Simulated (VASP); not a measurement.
# Ga2SbP (P-4m2) in VASP: relaxation of cell and atoms with PBE

Aim: the relaxation of cell and atoms of Ga2SbP with PBE.

All numbers are computed with VASP 6.6.1; they aren't measurements. Logs are shortened: lines on timing, memory, paths and dates and some standing lists are left out, and cuts for length are marked.

### Step 1. The cell of the first run

Symmetry: P-4m2, No. 115, tetragonal system. Conventional cell: a = 3.955 Å, b = 3.955 Å, c = 11.187 Å, α = 90.00°, β = 90.00°, γ = 90.00°. P (site symmetry 2mm) has 4 Ga at 2.42 Å within 3.2 Å. Within 3.2 Å of Ga (site symmetry -4m2) lie 4 P at 2.42 Å. Within 3.2 Å of Ga (site symmetry 2mm) lie 2 P at 2.42 Å and 2 Sb at 2.42 Å. Within 3.2 Å of Ga (site symmetry -4m2) lie 4 Sb at 2.42 Å. Sb (site symmetry 2mm) has 4 Ga at 2.42 Å within 3.2 Å.

### Step 2. Relaxation of cell and atoms, PBE

Input file INCAR:

```
SYSTEM = Ga2SbP
  PREC = Accurate
  ENCUT = 600
  EDIFF = 1E-6
  ISMEAR = -1
  SIGMA = 0.02
  LREAL = .FALSE.
  LASPH = .TRUE.
  NELM = 100
  ALGO = Normal
  ISIF = 3
  LWAVE = .FALSE.
  LCHARG = .FALSE.
  GGA = PE
  IBRION = 2
  NSW = 80
  EDIFFG = -0.005
```

Input file KPOINTS:

```
regular mesh
0
G
  6 6 2
  0 0 0
```

Input file POSCAR:

```
Ga2SbP
1.0
    3.9552727373      0.0000000000      0.0000000000
    0.0000000000      3.9552727373      0.0000000000
    0.0000000000      0.0000000000     11.1872006960
P Ga Sb
2 4 2
Direct
    0.5000000000      0.0000000000      0.1250000000
    0.0000000000      0.5000000000      0.8750000000
    0.5000000000      0.5000000000      0.0000000000
    0.0000000000      0.0000000000      0.7500000000
    0.5000000000      0.5000000000      0.5000000000
    0.0000000000      0.0000000000      0.2500000000
    0.5000000000      0.0000000000      0.6250000000
    0.0000000000      0.5000000000      0.3750000000
```

Potentials or basis: VASP PAW PBE potentials, release 64 (P, Ga_d, Sb).

Launch:

```sh
cat potpaw_PBE.64/P/POTCAR potpaw_PBE.64/Ga_d/POTCAR potpaw_PBE.64/Sb/POTCAR > POTCAR
mpirun -np 1 vasp_std > vasp.out
```

OUTCAR:

```text
SYSTEM = Ga2SbP
   PREC = Accurate
   ENCUT = 600
   EDIFF = 1E-6
   ISMEAR = -1
   LREAL = .FALSE.
   LASPH = .TRUE.
   NELM = 100
   ISIF = 3
   GGA = PE
   IBRION = 2
   NSW = 80
   EDIFFG = -0.005

 ion  position               nearest neighbor table
   1  0.500  0.000  0.125-   3 2.42   6 2.42   3 2.42   6 2.42
   2  0.000  0.500  0.875-   3 2.42   4 2.42   4 2.42   3 2.42
   3  0.500  0.500  0.000-   1 2.42   2 2.42   1 2.42   2 2.42
   4  0.000  0.000  0.750-   2 2.42   7 2.42   2 2.42   7 2.42
   5  0.500  0.500  0.500-   7 2.42   8 2.42   7 2.42   8 2.42
   6  0.000  0.000  0.250-   1 2.42   8 2.42   8 2.42   1 2.42
   7  0.500  0.000  0.625-   4 2.42   5 2.42   5 2.42   4 2.42
   8  0.000  0.500  0.375-   5 2.42   6 2.42   6 2.42   5 2.42

  LATTYP: Found a simple tetragonal cell.
 ALAT       =     3.9552727373
 C/A-ratio  =     2.8284271248

  Lattice vectors:

 A1 = (   3.9552727373,   0.0000000000,   0.0000000000)
 A2 = (   0.0000000000,   3.9552727373,   0.0000000000)
 A3 = (   0.0000000000,   0.0000000000,  11.1872006960)

Analysis of symmetry for initial positions (statically):
=====================================================================
 Subroutine PRICEL returns:
 Original cell was already a primitive cell.

 Routine SETGRP: Setting up the symmetry group for a
 simple tetragonal supercell.

 Subroutine GETGRP returns: Found  8 space group operations
 (whereof  8 operations were pure point group operations)
 out of a pool of 16 trial point group operations.

The static configuration has the point symmetry D_2d.

Analysis of symmetry for dynamics (positions and initial velocities):
=====================================================================
 Subroutine PRICEL returns:
 Original cell was already a primitive cell.

 Routine SETGRP: Setting up the symmetry group for a
 simple tetragonal supercell.

 Subroutine GETGRP returns: Found  8 space group operations
 (whereof  8 operations were pure point group operations)
 out of a pool of 16 trial point group operations.

The dynamic configuration has the point symmetry D_2d.

 Subroutine INISYM returns: Found  8 space group operations
 (whereof  8 operations are pure point group operations),
 and found     1 'primitive' translations

----------------------------------------------------------------------------------------

                                     Primitive cell

  volume of cell :     175.0146

  direct lattice vectors                    reciprocal lattice vectors
     3.955272737  0.000000000  0.000000000     0.252827066  0.000000000  0.000000000
     0.000000000  3.955272737  0.000000000     0.000000000  0.252827066  0.000000000
     0.000000000  0.000000000 11.187200696     0.000000000  0.000000000  0.089387866

  length of vectors
     3.955272737  3.955272737 11.187200696     0.252827066  0.252827066  0.089387866

  position of ions in fractional coordinates (direct lattice)
     0.500000000  0.000000000  0.125000000
     0.000000000  0.500000000  0.875000000
     0.500000000  0.500000000  0.000000000
     0.000000000  0.000000000  0.750000000
     0.500000000  0.500000000  0.500000000
     0.000000000  0.000000000  0.250000000
     0.500000000  0.000000000  0.625000000
     0.000000000  0.500000000  0.375000000

  ion indices of the primitive-cell ions
   primitive index   ion index
                 1           1
                 2           2
                 3           3
                 4           4
                 5           5
                 6           6
                 7           7
                 8           8

----------------------------------------------------------------------------------------

 KPOINTS: regular mesh

Automatic generation of k-mesh.
 Grid dimensions read from file:
 generate k-points for:    6    6    2

 Generating k-lattice:

  Cartesian coordinates                     Fractional coordinates (reciprocal lattice)
     0.042137844  0.000000000  0.000000000     0.166666667  0.000000000  0.000000000
     0.000000000  0.042137844  0.000000000     0.000000000  0.166666667  0.000000000
     0.000000000  0.000000000  0.044693933     0.000000000  0.000000000  0.500000000

  Length of vectors
     0.042137844  0.042137844  0.044693933

  Shift w.r.t. Gamma in fractional coordinates (k-lattice)
     0.000000000  0.000000000  0.000000000

 Subroutine IBZKPT returns following result:
 ===========================================

 Found     20 irreducible k-points:

 Following reciprocal coordinates:
            Coordinates               Weight
  0.000000  0.000000  0.000000      1.000000
  0.166667  0.000000  0.000000      4.000000
  0.333333  0.000000  0.000000      4.000000
  0.500000  0.000000  0.000000      2.000000
  0.166667  0.166667  0.000000      4.000000
  0.333333  0.166667  0.000000      8.000000
[... 12 lines left out ...]
  0.500000  0.333333  0.500000      4.000000
  0.500000  0.500000  0.500000      1.000000
   k-points           NKPTS =     20   k-points in BZ     NKDIM =     20   number of bands    NBANDS=     43
   number of dos      NEDOS =    301   number of ions     NIONS =      8
   total plane-waves  NPLWV =  92160
   dimension x,y,z NGX =    32 NGY =   32 NGZ =   90
   dimension x,y,z NGXF=    64 NGYF=   64 NGZF=  180
   ions per type =               2   4   2
   NGX,Y,Z   is equivalent  to a cutoff of  13.45, 13.45, 13.37 a.u.
   NGXF,Y,Z  is equivalent  to a cutoff of  26.90, 26.90, 26.75 a.u.
 SYSTEM =  Ga2SbP
   PREC   = accura    normal or accurate (medium, high low for compatibility)
   ISTART =      0    job   : 0-new  1-cont  2-samecut
   ICHARG =      2    charge: 1-file 2-atom 10-const
   ISPIN  =      1    spin polarized calculation?
   LNONCOLLINEAR =      F non collinear calculations
   LSORBIT =      F    spin-orbit coupling
   LASPH  =      T    aspherical Exc in radial PAW
   ENCUT  =  600.0 eV  44.10 Ry    6.64 a.u.   7.90  7.90 22.34*2*pi/ulx,y,z
   NELM   =    100;   NELMIN=  2; NELMDL= -5     # of ELM steps
   EDIFF  = 0.1E-05   stopping-criterion for ELM
   LREAL  =      F    real-space projection
   EDIFFG = -.5E-02   stopping-criterion for IOM
   NSW    =     80    number of steps for IOM
   IBRION =      2    ionic relax: 0-MD 1-quasi-New 2-CG
   NFREE  =      1    steps in history (QN), initial steepest desc. (CG)
   ISIF   =      3    stress and relaxation
   ISYM   =      2    0-nonsym 1-usesym 2-fastsym
   POTIM  = 0.5000    time-step for ionic-motion
   TEBEG  =    0.0;   TEEND  =   0.0 temperature during run
   PSTRESS=    0.0 pullay stress
   NELECT =      72.0000    total number of electrons
   NUPDOWN=      -1.0000    fix difference up-down
   EMIN   =  10.00;   EMAX   =-10.00  energy-range for DOS
   EFERMI =   0.00;   METHOD = LEGACY
   ISMEAR =    -1;   SIGMA  =   0.02  broadening in eV -4-tet -1-fermi 0-gaus
   EFERMI_NEDOS =   21; number of points for ismear=-14 and -15
   IALGO  =     38    algorithm
   IMIX   =      4    mixing-type and parameters
     AMIX     =   0.40;   BMIX     =  1.00
     AMIX_MAG =   1.60;   BMIX_MAG =  1.00
  volume/ion in A,a.u.               =      21.88       147.63
  Fermi-wavevector in a.u.,A,eV,Ry     =   1.217571  2.300875 20.170347  1.482479
  Thomas-Fermi vector in A             =   2.352887
   LORBIT       =      0    0 simple, 1 ext, 2 COOP (PROOUT), +10 PAW based schemes
   GGA     = PE    functional components
   LHFCALC =     F    Hartree Fock is set to
   AEXX    =    0.0000 exact exchange contribution
   IVDW    =     0    specifies the selected vdW correction
   LEPSILON=     F    determine dielectric tensor
   LRPA    =     F    only Hartree local field effects (RPA)
 conjugate gradient relaxation of ions
 non-spin polarized calculation
  energy-cutoff  :      600.00
  volume of cell :      175.01
 maximum number of plane-waves:      5880
 NGX is ok and might be reduce to    32
   NGX = 15   NGY = 15   NGZ = 45

--------------------------------------- Ionic step        1  -------------------------------------------

 number of electron      71.9999942 magnetization

 Free energy of the ion-electron system (eV)
  ---------------------------------------------------
  ext. energy  EPLUGINS =         0.00000000
  ---------------------------------------------------
  free energy    TOTEN  =       -30.70468791 eV

  energy without entropy =      -30.70468791  energy(sigma->0) =      -30.70468791

------------------------ aborting loop because EDIFF is reached ----------------------------------------

  FORCE on cell =-STRESS in cart. coord.  units (eV):
  Direction    XX          YY          ZZ          XY          YZ          ZX
  --------------------------------------------------------------------------------------
  -------------------------------------------------------------------------------------
  Total       14.7167435     14.7167435     13.9932129      0.0000000      0.0000000      0.0000000
  in kB      134.7249408    134.7249408    128.1013545      0.0000000      0.0000000      0.0000000
  external PRESSURE =     132.5170787 kB  Pullay stress =       0.0000000 kB
[... 107 lines left out ...]
  FREE ENERGIE OF THE ION-ELECTRON SYSTEM (eV)
  ---------------------------------------------------
  free  energy   TOTEN  =       -32.0628569227 eV

  energy  without entropy=      -32.0627739065  energy(sigma->0) =      -32.06281541

 E-fermi :   4.5414     XC(G=0):  -9.2020

 val. band max:        4.4252585079   @ k =   0.0000   0.0000   0.0000
 cond. band min:       4.6432888315   @ k =   0.0000   0.0000   0.0000
 fundamental gap:      0.2180303236
 Fermi energy:         4.5414407294

 k-point     1 :       0.0000    0.0000    0.0000
  band No.  band energies     occupation
      1     -10.5946      2.00000
      2     -10.5426      2.00000
      3     -10.5426      2.00000
      4     -10.5050      2.00000
      5     -10.5018      2.00000
      6     -10.4957      2.00000
[... 909 lines left out ...]
     42       6.9190      0.00000
     43       6.9191      0.00000

[... ionic steps 4 to 17 ...]

--------------------------------------- Ionic step       18  -------------------------------------------

 number of electron      71.9999956 magnetization

------------------------ aborting loop because EDIFF is reached ----------------------------------------

  FORCE on cell =-STRESS in cart. coord.  units (eV):
  Direction    XX          YY          ZZ          XY          YZ          ZX
  --------------------------------------------------------------------------------------
  -------------------------------------------------------------------------------------
  Total        0.0144198      0.0144198      0.0046388      0.0000000     -0.0000000      0.0000000
  in kB        0.1148409      0.1148409      0.0369436      0.0000000     -0.0000000      0.0000000
  external PRESSURE =       0.0888751 kB  Pullay stress =       0.0000000 kB
[... 69 lines left out ...]
  energy  without entropy=      -32.4282523913  energy(sigma->0) =      -32.42843711

--------------------------------------- Ionic step       20  -------------------------------------------

 number of electron      71.9999956 magnetization

 Free energy of the ion-electron system (eV)
  ---------------------------------------------------
  ext. energy  EPLUGINS =         0.00000000
  ---------------------------------------------------
  free energy    TOTEN  =       -32.42863820 eV

  energy without entropy =      -32.42827039  energy(sigma->0) =      -32.42845429

 E-fermi :   4.7666     XC(G=0):  -9.2907

 val. band max:        4.7032802958   @ k =   0.0000   0.0000   0.0000
 cond. band min:       4.8141105799   @ k =   0.0000   0.0000   0.0000
 fundamental gap:      0.1108302840
 Fermi energy:         4.7665956011

 k-point     1 :       0.0000    0.0000    0.0000
  band No.  band energies     occupation
      1     -10.4710      2.00000
      2     -10.4230      2.00000
      3     -10.4230      2.00000
      4     -10.3959      2.00000
      5     -10.3592      2.00000
      6     -10.3464      2.00000
[... 944 lines left out ...]
  FREE ENERGIE OF THE ION-ELECTRON SYSTEM (eV)
  ---------------------------------------------------
  free  energy   TOTEN  =       -32.4286382040 eV

  energy  without entropy=      -32.4282703855  energy(sigma->0) =      -32.42845429

 reached required accuracy - stopping structural energy minimisation
```

Wall time 35 min (1 thread of Intel Xeon (Emerald Rapids), shared host); peak memory 0.41 GiB.

What came out:

```yaml
Free_energy: -32.4286 eV
Relaxed_volume: 25.15 Å³/atom
Relaxed_cell: a = 4.148 Å, b = 4.148 Å, c = 11.693 Å, α = 90.00°, β = 90.00°, γ = 90.00°
Space_group_after_relaxing_to_0.1_Å: P-4m2 (No. 115)
Energy_gained_by_relaxing: 215.5 meV/atom
Ionic_steps: 20
Pressure_after_relaxing: 0.0 GPa
Largest_force_after_relaxing: 0.004 eV/Å
Band_gap_on_the_k_mesh: 0.11 eV
```

Forces on the atoms (eV/Å):
```
P    0.000  0.000  0.004
P    0.000  0.000 -0.004
Ga   0.000  0.000  0.000
Ga   0.000  0.000 -0.002
Ga   0.000  0.000  0.000
Ga   0.000  0.000  0.002
Sb   0.000  0.000  0.000
Sb   0.000  0.000  0.000
```

Step by step:
```tsv
step	energy change (eV)	largest force (eV/Å)	pressure (GPa)	volume (Å³)
1	0.0000	2.6699	13.25	175.01
2	-1.1202	0.5531	-4.31	224.96
3	-1.3582	0.8966	-0.87	207.34
4	-1.3580	0.9224	-0.63	206.66
5	-1.4739	0.6850	-0.42	204.85
6	-1.6625	0.5880	0.64	199.47
7	-1.6701	0.6240	0.99	198.09
8	-1.7176	0.1299	-0.55	203.42
9	-1.7198	0.1501	-0.32	202.49
10	-1.7232	0.0535	0.17	200.54
11	-1.7236	0.0582	0.07	200.99
12	-1.7236	0.0585	0.05	201.03
13	-1.7239	0.0106	-0.03	201.29
14	-1.7239	0.0094	-0.02	201.29
15	-1.7239	0.0061	0.06	201.17
16	-1.7239	0.0087	0.01	201.19
17	-1.7239	0.0057	0.01	201.18
18	-1.7239	0.0059	0.01	201.17
19	-1.7239	0.0060	0.02	201.17
20	-1.7240	0.0044	-0.01	201.22
```

Final structure:
```
P Ga Sb
1.0
     4.14835    0.00000    0.00000
     0.00000    4.14835    0.00000
     0.00000    0.00000   11.69288
P Ga Sb
2 4 2
Direct
  0.50000 0.00000 0.11116
  0.00000 0.50000 0.88884
  0.50000 0.50000 0.00000
  0.00000 0.00000 0.77714
  0.50000 0.50000 0.50000
  0.00000 0.00000 0.22286
  0.50000 0.00000 0.63816
  0.00000 0.50000 0.36184
```

Caveat: semilocal functionals underestimate gaps, and a narrow one can read as zero; spin-orbit coupling is left out, which moves the levels of the heavy elements. A k mesh can miss the band edges.
